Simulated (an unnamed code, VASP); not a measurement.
**One calculation of AgBr, two programs**

Contents of INCAR:

```
SYSTEM = AgBr
PREC     = Accurate       ! precision mode
ENCUT    = 500            ! plane-wave cutoff, eV
EDIFF    = 1E-6           ! SCF threshold, eV
ISMEAR   = 0              ! smearing method
SIGMA    = 0.023          ! smearing width, eV
LREAL    = .FALSE.        ! projectors in reciprocal space
LASPH    = .TRUE.         ! aspherical terms in the spheres
NELM     = 120            ! most SCF steps
ALGO     = Normal         ! electronic algorithm
ISIF     = 2              ! what is computed and relaxed
LWAVE    = .FALSE.        ! write WAVECAR
LCHARG   = .FALSE.        ! write CHGCAR
GGA      = PE             ! functional
NBANDS   = 16             ! bands
GGA_COMPAT= .FALSE.
```

The input KPOINTS:

```
Automatic mesh
0
G
  8 8 8
  0 0 0
```

Contents of POSCAR:

```
AgBr
1.0
    0.0000000000      2.8701500000      2.8701500000
    2.8701500000      0.0000000000      2.8701500000
    2.8701500000      2.8701500000      0.0000000000
Ag Br
1 1
Direct
    0.0000000000      0.0000000000      0.0000000000
    0.5000000000      0.5000000000      0.5000000000
```

The input input.yaml:

```yaml
crystal:
  lattice:
    - [0.0, 2.87015, 2.87015]
    - [2.87015, 0.0, 2.87015]
    - [2.87015, 2.87015, 0.0]
  atoms:
    - { symbol: Ag, position: [0.0, 0.0, 0.0] }
    - { symbol: Br, position: [0.5, 0.5, 0.5] }
kpoints:
  mp_grid: { grid: [8, 8, 8] }
scf:
  occupations: { method: gaussian, width: 0.023 }
hamiltonian:
  xc: pbe
  pseudopotentials: { kind: all_electron, lapw: { basis_error: 0.001 } }
output:
  forces: true
  stress: true
  eigenvalues: true
```

Alike in both runs: task single point; functional PBE; k mesh 8 × 8 × 8; occupations gaussian, width 0.023 eV; no spin polarisation.

```csv
,VASP,unnamed code
version,VASP 6.6.1,unnamed code
potentials or method,"VASP PAW PBE potentials, release 64 (Ag, Br), cutoff 500 eV","all-electron LAPW, scalar-relativistic"
```

```tsv
	VASP	unnamed code	unnamed code less VASP
gap on the k mesh at the Fermi level (eV)	0.67	0.67	+0.002
least direct gap on the mesh (eV)	2.61	2.61	+0.002
pressure (GPa)	2.3	2.3	+0.04
```

The unnamed code ran all-electron here, and VASP with PAW potentials.

Run times:

|  | VASP | unnamed code |
| --- | --- | --- |
| wall time | not given | 5.1 s |
| run on | 1 core | 1 thread |
| processor | Intel Xeon Platinum 8375C (Ice Lake) | Intel Xeon Platinum 8488C (Sapphire Rapids) |
| launch command | `mpirun -np 1 vasp_std > vasp.out` | `dft run input.yaml --threads 1 --pin off --max-ram 3072MiB --backend cpu --events-out ev --progress --plain --runs-dir out` |

Each time is that of a single run on a host shared with other jobs, which can slow it. A time includes anything else that the run computed. The unnamed code was a development build. These times show the scale of the cost.
